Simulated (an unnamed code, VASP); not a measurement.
ZnS, level by level in two programs

```
CELL_PARAMETERS angstrom
0.00000 2.66548 2.66548
2.66548 0.00000 2.66548
2.66548 2.66548 0.00000
ATOMIC_POSITIONS crystal
Zn 0.75000 0.75000 0.75000
S 0.00000 0.00000 0.00000
```

Single points on this cell with VASP 6.6.1 and the unnamed code. Each row is one pair of runs. Alike in all rows: spin: off; k mesh: 5 × 5 × 5; smearing: fermi-dirac, width 0.05 eV; VASP's potentials, cutoff: VASP PAW PBE potentials, release 64 (Zn, S), 520 eV.

| level | unnamed code's potentials, cutoff | gap on the k mesh at the Fermi level (eV), VASP | gap on the k mesh at the Fermi level (eV), the unnamed code | least direct gap on the mesh (eV), VASP | least direct gap on the mesh (eV), the unnamed code | pressure (GPa), VASP | pressure (GPa), the unnamed code |
| --- | --- | --- | --- | --- | --- | --- | --- |
| HSE06 | unnamed-code PAW, 420 eV | 3.53 | 3.54 | 3.53 | 3.54 | 4.5 | 4.5 |
| B3LYP | unnamed-code PAW, 420 eV | 3.87 | 3.83 | 3.87 | 3.83 | 7.4 | 7.6 |
| r2SCANh | unnamed-code PAW, 500 eV | 3.55 | 3.53 | 3.55 | 3.53 | 2.9 | 2.9 |

Gap on the k mesh at the fermi level (eV): the two programs differ by at most 0.045; least direct gap on the mesh (eV): the two programs differ by at most 0.045; pressure (GPa): the two programs differ by at most 0.29.

Noted on the unnamed code's runs: odd divisions of the mesh miss points on the zone boundary, where band edges often lie, so the gap on the mesh can be too wide.

Wall times: B3LYP single point in the unnamed code, 7.6 s on 2 threads. Between them, the runs used 1 to 2 threads of various Arm Neoverse and Intel Xeon processors. The times give a sense of scale, and aren't a controlled comparison. The hosts were shared, so the times are rough. The unnamed code was a development build.
